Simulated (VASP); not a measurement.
The system is Ga4Sb3N.

```
N Sb Ga
1.0
     7.78569   -2.06718    0.03541
     7.78569    2.06718    0.03541
    -3.38877    0.00000    6.09144
N Sb Ga
1 3 4
Direct
  0.00279 0.00279 0.64976
  0.74119 0.74119 0.08023
  0.49378 0.49378 0.15527
  0.27000 0.27000 0.62347
  0.14870 0.14870 0.81686
  0.94404 0.94404 0.32248
  0.68335 0.68335 0.37633
  0.46614 0.46614 0.72560
```

* Program: VASP 6.6.1
* Task: relaxation of cell and atoms
* Functional: r2SCAN
* Potentials or basis: VASP PAW PBE potentials, release 64 (N, Sb, Ga_d)
* Cutoff: 600 eV
* k mesh: 6 × 6 × 4
* Occupations: fermi-dirac, width 0.02 eV
* Spin: no spin polarisation

At the start: pressure -2.1 GPa; volume 24.57 Å³/atom.

Q: Where does the relaxation end?

A: Over 36 steps the energy falls by 7.9 meV/atom and the volume is 23.76 Å³/atom (-3.3 %); space group Cm (No. 8, to 0.1 Å) before and after.

Step by step:
```csv
step,energy change (eV),largest force (eV/Å),pressure (GPa),volume (Å³)
1,0.0000,0.2253,-2.12,196.57
2,-0.0439,0.2193,0.93,187.46
3,-0.0503,0.1823,0.08,189.76
4,-0.0503,0.1804,0.00,189.89
5,-0.0543,0.1067,0.03,189.70
6,-0.0555,0.1152,0.04,189.54
7,-0.0577,0.0725,0.02,189.62
8,-0.0582,0.0739,0.01,189.68
9,-0.0597,0.0514,-0.01,189.79
10,-0.0601,0.0562,-0.02,189.86
11,-0.0607,0.0399,0.01,189.79
12,-0.0610,0.0482,0.05,189.73
13,-0.0609,0.0730,0.11,189.60
14,-0.0610,0.0557,0.07,189.68
15,-0.0615,0.0385,-0.03,189.98
16,-0.0616,0.0419,-0.11,190.23
17,-0.0621,0.0391,-0.06,190.11
18,-0.0626,0.0348,0.08,189.79
19,-0.0630,0.0313,0.01,189.96
20,-0.0631,0.0344,-0.02,190.07
21,-0.0633,0.0145,0.01,190.01
22,-0.0633,0.0144,0.02,189.99
23,-0.0634,0.0196,0.04,189.95
24,-0.0634,0.0178,0.01,189.97
25,-0.0634,0.0072,0.01,190.02
26,-0.0634,0.0072,0.01,190.02
27,-0.0634,0.0071,-0.02,190.11
28,-0.0634,0.0068,-0.02,190.10
29,-0.0634,0.0062,0.00,190.09
30,-0.0634,0.0078,0.00,190.08
31,-0.0634,0.0078,0.02,190.06
32,-0.0634,0.0061,0.01,190.06
33,-0.0634,0.0053,0.02,190.05
34,-0.0634,0.0051,-0.02,190.11
35,-0.0634,0.0071,0.02,190.09
36,-0.0634,0.0040,-0.01,190.10
```

Final structure:
```cif
data_structure
_symmetry_space_group_name_H-M 'P 1'
_symmetry_Int_Tables_number 1
_cell_length_a 7.9151
_cell_length_b 7.9151
_cell_length_c 6.9352
_cell_angle_alpha 117.060
_cell_angle_beta 117.060
_cell_angle_gamma 29.729
_cell_volume 190.10
loop_
_atom_site_label
_atom_site_type_symbol
_atom_site_fract_x
_atom_site_fract_y
_atom_site_fract_z
_atom_site_occupancy
N1 N 0.00222 0.00222 0.65132 1
Sb1 Sb 0.74167 0.74167 0.07665 1
Sb2 Sb 0.49669 0.49669 0.16113 1
Sb3 Sb 0.26730 0.26730 0.61582 1
Ga1 Ga 0.14942 0.14942 0.81564 1
Ga2 Ga 0.94388 0.94388 0.32523 1
Ga3 Ga 0.68520 0.68520 0.37095 1
Ga4 Ga 0.46363 0.46363 0.73326 1
```

Caveat: the PAW data sets were made with another functional, which shifts forces and pressure a little.

Cost: the r2SCAN cell relaxation behind this (8 atoms in its input) needed 2.4 h of wall time on 4 MPI ranks of Intel Xeon 6975P-C (Granite Rapids). The command was `mpirun -np 4 vasp_std > vasp.out`. The host was shared with other jobs.
